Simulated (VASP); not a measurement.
Input of a VASP 6.6.1 run:

File POSCAR:

```
AlN
1.0
    3.1135143291      0.0000000000      0.0000000000
    0.0000000000      4.4031741909      0.0000000000
    0.0000000000      0.0000000000      3.1135143291
Al N
2 2
Direct
    0.0000000000      0.0000000000      0.0000000000
    0.5000000000      0.5000000000      0.5000000000
    0.0000000000      0.2500000000      0.5000000000
    0.5000000000      0.7500000000      0.0000000000
```

File INCAR.step1:

```
  PREC = Accurate
  ENCUT = 520
  EDIFF = 1E-5
  ISMEAR = 0
  SIGMA = 0.01
  LREAL = False
  LASPH = True
  NELM = 120
  ALGO = Normal
  ISIF = 2
  LWAVE = True
  LCHARG = False
  NBANDS = 16
  GGA = PE
  GGA_COMPAT = False
```

File INCAR.step2:

```
  PREC = Accurate
  ENCUT = 520
  EDIFF = 1E-6
  ISMEAR = 0
  SIGMA = 0.01
  LREAL = False
  LASPH = True
  NELM = 120
  ALGO = Normal
  ISIF = 2
  LWAVE = False
  LCHARG = False
  GGA = PE
  LHFCALC = True
  AEXX = 0.25
  PRECFOCK = Normal
  NBANDS = 16
  ISTART = 1
  GGA_COMPAT = False
```

Contents of KPOINTS:

```
regular mesh
0
Gamma
  6 4 6
```

Potentials or basis: VASP PAW PBE potentials, release 64 (Al, N).

The run is started by

```sh
$ cat potpaw_PBE.64/Al/POTCAR potpaw_PBE.64/N/POTCAR > POTCAR
$ cp INCAR.step1 INCAR
$ mpirun -np 1 vasp_std > vasp.out
$ cp INCAR.step2 INCAR
$ mpirun -np 1 vasp_std > vasp.out
```

**Question.** Predict the band gap on the k mesh.

**Answer.** 5.27 eV.

**Question.** Estimate the pressure.

**Answer.** -5.4 GPa.

Caveat: the cell stands under tension; the PAW data sets were made with another functional, which shifts forces and pressure a little. A k mesh can miss the band edges.

Timing: the PBE0 single point behind this (4 atoms in its input) took 49 min (wall time) on one MPI rank of Intel Xeon 8259CL. The host was shared, so the time is rough.
